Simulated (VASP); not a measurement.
NaBe2, 6 atoms in the cell. Symmetry: Cmcm, No. 63, orthorhombic system. Conventional cell: a = 10.294 Å, b = 4.432 Å, c = 3.795 Å, α = 90.00°, β = 90.00°, γ = 90.00°. Within 3.8 Å of Na (site symmetry m2m) lie 14 Be at 2.71 to 3.71 Å and 6 Na at 2.89 to 3.80 Å. Be (site symmetry m) has 6 Be at 2.20 to 2.22 Å and 4 Na at 2.71 to 3.18 Å within 3.2 Å. 

```yaml
Program: VASP 6.6.1
Task: relaxation of cell and atoms
Functional: PBE
Potentials_or_basis: VASP PAW PBE potentials, release 64 (Na_pv, Be)
Cutoff: 600 eV
k_mesh: 10 × 10 × 10
Occupations: gaussian, width 0.1 eV
Spin: no spin polarisation
Dipole_correction: no
Further_INCAR_settings: ALGO = Fast; EDIFF = 1e-06; IBRION = 2; EDIFFG = -0.01; NSW = 100; ISIF = 3
```

Potentials or basis: VASP PAW PBE potentials, release 64 (Na_pv, Be).

Command:

```console
$ cat potpaw_PBE.64/Na_pv/POTCAR potpaw_PBE.64/Be/POTCAR > POTCAR
$ mpirun -np 1 vasp_std > vasp.out
```

Hardware: 1 thread of Intel Xeon 8481C, on a shared host.

**Question.** Estimate the wall time of this run.

**Answer.** Wall time 4.9 min on 1 thread of Intel Xeon 8481C, on a shared host, peak memory 0.44 GiB. Counts: scf iterations 22, k points 186, ion steps 3.
